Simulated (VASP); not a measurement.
# Pd (Fm-3m) in VASP: a series of runs

Pd is run at these levels: PBE; tasks: single point, relaxation of cell and atoms.

All numbers are computed with VASP 6.6.1; they aren't measurements. Logs are shortened: lines on timing, memory, paths and dates and some standing lists are left out, and cuts for length are marked.

## (1) The cell of the first run

It takes space group Fm-3m (No. 225, cubic). The conventional cell has a = 3.945 Å, b = 3.945 Å, c = 3.945 Å, α = 90.00°, β = 90.00°, γ = 90.00°. Within 3.7 Å of Pd (site symmetry m-3m) lie 12 Pd at 2.79 Å.

## (2) Single point, PBE

INCAR

```
ALGO = Normal ; EDIFF = 1E-6
ENCUT = 500 ; GGA = PE
GGA_COMPAT = False ; ISIF = 2
ISMEAR = -1 ; LASPH = True
LCHARG = False ; LREAL = False
LWAVE = False ; NBANDS = 11
NELM = 120 ; PREC = Accurate
SIGMA = 0.08
```

KPOINTS

```
k-points
0
Gamma
  19 19 19
```

POSCAR

```
Pd
1.0
    0.0000000000      1.9723536510      1.9723536510
    1.9723536510      0.0000000000      1.9723536510
    1.9723536510      1.9723536510      0.0000000000
Pd
1
Direct
    0.0000000000      0.0000000000      0.0000000000
```

Potentials or basis: VASP PAW PBE potentials, release 64 (Pd).

Command:

```bash
$ cat potpaw_PBE.64/Pd/POTCAR > POTCAR
$ mpirun -np 1 vasp_std > vasp.out
```

OUTCAR:

```text
EDIFF = 1E-6
   ENCUT = 500
   GGA = PE
   ISIF = 2
   ISMEAR = -1
   LASPH = True
   LREAL = False
   NELM = 120
   PREC = Accurate

 ion  position               nearest neighbor table
   1  0.000  0.000  0.000-

  LATTYP: Found a face centered cubic cell.
 ALAT       =     3.9447073020

  Lattice vectors:

 A1 = (   0.0000000000,   1.9723536510,   1.9723536510)
 A2 = (   1.9723536510,   0.0000000000,   1.9723536510)
 A3 = (   1.9723536510,   1.9723536510,   0.0000000000)

Analysis of symmetry for initial positions (statically):
=====================================================================
 Subroutine PRICEL returns:
 Original cell was already a primitive cell.

 Routine SETGRP: Setting up the symmetry group for a
 face centered cubic supercell.

 Subroutine GETGRP returns: Found 48 space group operations
 (whereof 48 operations were pure point group operations)
 out of a pool of 48 trial point group operations.

The static configuration has the point symmetry O_h .

Analysis of symmetry for dynamics (positions and initial velocities):
=====================================================================
 Subroutine PRICEL returns:
 Original cell was already a primitive cell.

 Routine SETGRP: Setting up the symmetry group for a
 face centered cubic supercell.

 Subroutine GETGRP returns: Found 48 space group operations
 (whereof 48 operations were pure point group operations)
 out of a pool of 48 trial point group operations.

The dynamic configuration has the point symmetry O_h .

 Subroutine INISYM returns: Found 48 space group operations
 (whereof 48 operations are pure point group operations),
 and found     1 'primitive' translations

----------------------------------------------------------------------------------------

                                     Primitive cell

  volume of cell :      15.3456

  direct lattice vectors                    reciprocal lattice vectors
     0.000000000  1.972353651  1.972353651    -0.253504233  0.253504233  0.253504233
     1.972353651  0.000000000  1.972353651     0.253504233 -0.253504233  0.253504233
     1.972353651  1.972353651  0.000000000     0.253504233  0.253504233 -0.253504233

  length of vectors
     2.789329283  2.789329283  2.789329283     0.439082212  0.439082212  0.439082212

  position of ions in fractional coordinates (direct lattice)
     0.000000000  0.000000000  0.000000000

  ion indices of the primitive-cell ions
   primitive index   ion index
[... 73 lines left out ...]
   EDIFF  = 0.1E-05   stopping-criterion for ELM
   LREAL  =      F    real-space projection
   EDIFFG = 0.1E-04   stopping-criterion for IOM
   NSW    =      0    number of steps for IOM
   IBRION =     -1    ionic relax: 0-MD 1-quasi-New 2-CG
   NFREE  =      0    steps in history (QN), initial steepest desc. (CG)
   ISIF   =      2    stress and relaxation
   ISYM   =      2    0-nonsym 1-usesym 2-fastsym
   POTIM  = 0.5000    time-step for ionic-motion
   TEBEG  =    0.0;   TEEND  =   0.0 temperature during run
   PSTRESS=    0.0 pullay stress
   NELECT =      10.0000    total number of electrons
   NUPDOWN=      -1.0000    fix difference up-down
   EMIN   =  10.00;   EMAX   =-10.00  energy-range for DOS
   EFERMI =   0.00;   METHOD = LEGACY
   ISMEAR =    -1;   SIGMA  =   0.08  broadening in eV -4-tet -1-fermi 0-gaus
   EFERMI_NEDOS =   21; number of points for ismear=-14 and -15
   IALGO  =     38    algorithm
   IMIX   =      4    mixing-type and parameters
     AMIX     =   0.40;   BMIX     =  1.00
     AMIX_MAG =   1.60;   BMIX_MAG =  1.00
  volume/ion in A,a.u.               =      15.35       103.56
  Fermi-wavevector in a.u.,A,eV,Ry     =   1.419319  2.682124 27.408483  2.014467
  Thomas-Fermi vector in A             =   2.540352
   LORBIT       =      0    0 simple, 1 ext, 2 COOP (PROOUT), +10 PAW based schemes
   GGA     = PE    functional components
   LHFCALC =     F    Hartree Fock is set to
   AEXX    =    0.0000 exact exchange contribution
   IVDW    =     0    specifies the selected vdW correction
   LEPSILON=     F    determine dielectric tensor
   LRPA    =     F    only Hartree local field effects (RPA)
 non-spin polarized calculation
  energy-cutoff  :      500.00
  volume of cell :       15.35
 maximum number of plane-waves:       399
   NGX = 11   NGY = 11   NGZ = 11

 number of electron      10.0000000 magnetization

 number of electron       9.9999995 magnetization

 Free energy of the ion-electron system (eV)
  ---------------------------------------------------
  ext. energy  EPLUGINS =         0.00000000
  ---------------------------------------------------
  free energy    TOTEN  =        -5.24036441 eV

  energy without entropy =       -5.19437238  energy(sigma->0) =       -5.21736840

 E-fermi :   9.1557     XC(G=0): -12.9383

 val. band max:        9.1534327387   @ k =  -0.4737   0.2632   0.0000
 cond. band min:       9.1573532282   @ k =  -0.3684   0.4211   0.0526
 fundamental gap:      0.0039204895
 Fermi energy:         9.1556652722

 k-point     1 :       0.0000    0.0000    0.0000
  band No.  band energies     occupation
      1       2.2920      2.00000
      2       6.4705      2.00000
      3       6.4705      2.00000
      4       6.4705      2.00000
      5       7.9778      2.00000
      6       7.9778      2.00000
      7      26.2962      0.00000
      8      30.8459      0.00000
      9      30.8459      0.00000
     10      30.8459      0.00000
     11      35.4619      0.00000
[... 309 lines left out ...]
 k-point    24 :      -0.2632    0.0526    0.0000
  band No.  band energies     occupation
      1       4.1905      2.00000
      2       6.5444      2.00000
      3       6.7554      2.00000
      4       6.7599      2.00000
      5       8.0665      2.00000
      6       8.5798      1.99850
      7      22.2522      0.00000
      8      26.9723      0.00000
      9      30.6293      0.00000
     10      33.5305      0.00000
     11      33.7348      0.00000

 [... further k-points ...]
[... 5 lines left out ...]
  --------------------------------------------------------------------------------------
  -------------------------------------------------------------------------------------
  Total       -0.0157843     -0.0157843     -0.0157843      0.0000000      0.0000000     -0.0000000
  in kB       -1.6479817     -1.6479817     -1.6479817      0.0000000      0.0000000     -0.0000000
  external PRESSURE =      -1.6479817 kB  Pullay stress =       0.0000000 kB

 VOLUME and BASIS-vectors are now :
 -----------------------------------------------------------------------------
  energy-cutoff  :      500.00
  volume of cell :       15.35
      direct lattice vectors                 reciprocal lattice vectors
     0.000000000  1.972353651  1.972353651    -0.253504233  0.253504233  0.253504233
     1.972353651  0.000000000  1.972353651     0.253504233 -0.253504233  0.253504233
     1.972353651  1.972353651  0.000000000     0.253504233  0.253504233 -0.253504233

 POSITION                                       TOTAL-FORCE (eV/Angst)
 -----------------------------------------------------------------------------------
      0.00000      0.00000      0.00000         0.000000     -0.000000      0.000000
 -----------------------------------------------------------------------------------
    total drift:                                0.000000      0.000000      0.000000

  FREE ENERGIE OF THE ION-ELECTRON SYSTEM (eV)
  ---------------------------------------------------
  free  energy   TOTEN  =        -5.2403644116 eV

  energy  without entropy=       -5.1943723814  energy(sigma->0) =       -5.21736840
```

OSZICAR:

```text
N       E                     dE             d eps       ncg     rms          rms(c)
DAV:   1     0.415753216626E+02    0.41575E+02   -0.50754E+03  4864   0.825E+02
DAV:   2    -0.493570669649E+01   -0.46511E+02   -0.44818E+02  5499   0.178E+02
DAV:   3    -0.550713504246E+01   -0.57143E+00   -0.56911E+00  5854   0.210E+01
DAV:   4    -0.550989629230E+01   -0.27612E-02   -0.27609E-02  5829   0.154E+00
DAV:   5    -0.550992794716E+01   -0.31655E-04   -0.31654E-04  6495   0.147E-01    0.695E+00
DAV:   6    -0.525122508281E+01    0.25870E+00   -0.11359E+00  5902   0.859E+00    0.341E+00
DAV:   7    -0.524356952558E+01    0.76556E-02   -0.89854E-03  6123   0.690E-01    0.186E+00
DAV:   8    -0.524036055185E+01    0.32090E-02   -0.92418E-04  5999   0.218E-01    0.473E-02
DAV:   9    -0.524036102042E+01   -0.46857E-06   -0.27318E-05  6334   0.437E-02    0.156E-02
DAV:  10    -0.524036476650E+01   -0.37461E-05   -0.30103E-06  5958   0.161E-02    0.382E-03
DAV:  11    -0.524036441162E+01    0.35488E-06   -0.29988E-08  3896   0.180E-03
   1 F= -.52403644E+01 E0= -.52173684E+01  d E =-.459920E-01
```

stdout:

```text
POSCAR found type information on POSCAR Pd
 POSCAR found :  1 types and       1 ions
 scaLAPACK will be used
 LDA part: xc-table for (Slater+PW92), standard interpolation
 POSCAR, INCAR and KPOINTS ok, starting setup
 FFT: planning ... GRIDC
 FFT: planning ... GRID_SOFT
 FFT: planning ... GRID
 WAVECAR not read
 entering main loop
```

It took 20 s on 1 thread of Intel Xeon 8481C, shared host; peak memory 0.15 GiB.

What came out:

```yaml
Free_energy: -5.2404 eV
Pressure: -0.2 GPa
Band_gap_on_the_k_mesh: zero (bands 5 and 6 overlap by 1.47 eV)
```

## (3) Relaxation of cell and atoms, PBE

This run uses another cell than the first one, of 11.90 Å³/atom.

INCAR

```
  PREC = Accurate
  ENCUT = 500
  EDIFF = 1E-7
  ISMEAR = -1
  SIGMA = 0.08
  LREAL = F
  LASPH = T
  NELM = 120
  ALGO = Normal
  ISIF = 3
  LWAVE = F
  LCHARG = F
  GGA = PE
  IBRION = 2
  NSW = 100
  EDIFFG = -0.005
  GGA_COMPAT = F
  NELMIN = 4
```

KPOINTS

```
regular mesh
0
Gamma
  19 19 19
```

POSCAR

```
Pd
1.0
    0.0000000000      1.8118922475      1.8118922475
    1.8118922475      0.0000000000      1.8118922475
    1.8118922475      1.8118922475      0.0000000000
Pd
1
Direct
    0.0000000000      0.0000000000      0.0000000000
```

Potentials or basis: VASP PAW PBE potentials, release 64 (Pd).

Command:

```bash
$ cat potpaw_PBE.64/Pd/POTCAR > POTCAR
$ mpirun -np 1 vasp_std > vasp.out
```

Wall time 1.7 min (1 thread of Intel Xeon 8481C, shared host); peak memory 0.15 GiB.

Results (log left out):

- Free energy: -5.2389 eV
- Relaxed volume: 15.31 Å³/atom
- Relaxed cell: a = 2.787 Å, b = 2.787 Å, c = 2.787 Å, α = 60.00°, β = 60.00°, γ = 60.00°
- Space group after relaxing (to 0.1 Å): Fm-3m (No. 225)
- Pressure after relaxing: 0.0 GPa
- Band gap on the k mesh: zero (bands 5 and 6 overlap by 1.47 eV)

Final structure:
```yaml
crystal:
  lattice:
    - [0.00000, 1.97099, 1.97099]
    - [1.97099, 0.00000, 1.97099]
    - [1.97099, 1.97099, 0.00000]
  atoms:
    - { symbol: Pd, position: [0.00000, 0.00000, 0.00000] }
```

Levels at points of the mesh, in eV from the Fermi level:
| k point | band 1 | band 2 | band 3 | band 4 | band 5 | band 6 | band 7 | band 8 | band 9 |
| --- | --- | --- | --- | --- | --- | --- | --- | --- | --- |
| (0.00, 0.00, 0.00) | -6.88 | -2.69 | -2.69 | -2.69 | -1.18 | -1.18 | 17.14 | 21.70 | 21.70 |

Caveat: the volume moved by over 15 % at a fixed basis, so the end points are rough.
